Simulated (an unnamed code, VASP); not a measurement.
**Cu in VASP and in the unnamed code**

Contents of INCAR:

```
PREC = Accurate ; ENCUT = 520
EDIFF = 1E-7 ; ISMEAR = -1
SIGMA = 0.1 ; LREAL = False
LASPH = True ; NELM = 60
ALGO = Normal ; ISIF = 2
LWAVE = False ; LCHARG = True
LDIPOL = True ; IDIPOL = 3
DIPOL = 0.5 0.5 0.500 ; GGA = PE
LELF = True ; LVHAR = True
LVACPOTAV = True ; NBANDS = 30
```

KPOINTS

```
Automatic mesh
0
Gamma
  14 14 1
```

POSCAR

```
Cu
1.0
    2.5665139637      0.0000000000      0.0000000000
    0.0000000000      2.5665139637      0.0000000000
    0.0000000000      0.0000000000     27.3579000000
Cu
4
Direct
    0.2500000000      0.2500000000      0.4020773941
    0.7500000000      0.7500000000      0.4665172859
    0.2500000000      0.2500000000      0.5334825959
    0.7500000000      0.7500000000      0.5979226059
```

Input for the unnamed code:

```yaml
crystal:
  lattice:
    - [2.5665139637, 0.0, 0.0]
    - [0.0, 2.5665139637, 0.0]
    - [0.0, 0.0, 27.3579]
  atoms:
    - { symbol: Cu, position: [0.25, 0.25, 0.4020773941] }
    - { symbol: Cu, position: [0.75, 0.75, 0.4665172859] }
    - { symbol: Cu, position: [0.25, 0.25, 0.5334825959] }
    - { symbol: Cu, position: [0.75, 0.75, 0.5979226059] }
kpoints:
  mp_grid: { grid: [14, 14, 1] }
scf:
  occupations: { method: fermi_dirac, width: 0.1 }
hamiltonian:
  xc: pbe
  pseudopotentials: { kind: paw }
output:
  forces: true
  stress: true
  eigenvalues: true
efield:
  axis: 3
  amplitude: 0
  dipole_correction: true
```

Alike in both runs: task single point; functional PBE; k mesh 14 × 14 × 1; occupations fermi-dirac, width 0.1 eV; no spin polarisation.

```csv
,VASP,unnamed code
version,VASP 6.6.1,unnamed code
potentials or method,"VASP PAW PBE potentials, release 64 (Cu)","PAW with the unnamed code's default frozen-core files, scalar-relativistic"
plane-wave cutoff (eV),520,420
valence electrons in the cell,44,76
```

|  | VASP | unnamed code | unnamed code less VASP |
| --- | --- | --- | --- |
| rms of the force components (eV/Å) | 0.013 | 0.004 | -0.0095 |

Atom by atom the forces differ by 0.011 eV/Å (rms over components). VASP's potentials hold 44 valence electrons a cell and the unnamed code's 76, so a difference there can come from the potentials and not from the codes.

Cost of the runs:

- unnamed code: 25 s of wall time on 1 thread of an Intel Xeon Platinum 8375C (Ice Lake), started by `dft run input.yaml --threads 1 --pin off --max-ram 3584MiB --backend cpu --events-out ev --progress --plain --runs-dir out`.

Each time is that of a single run on a shared host, so it is rough. A time includes anything else that the run computed. The unnamed code was a development build. These times show the scale of the cost.
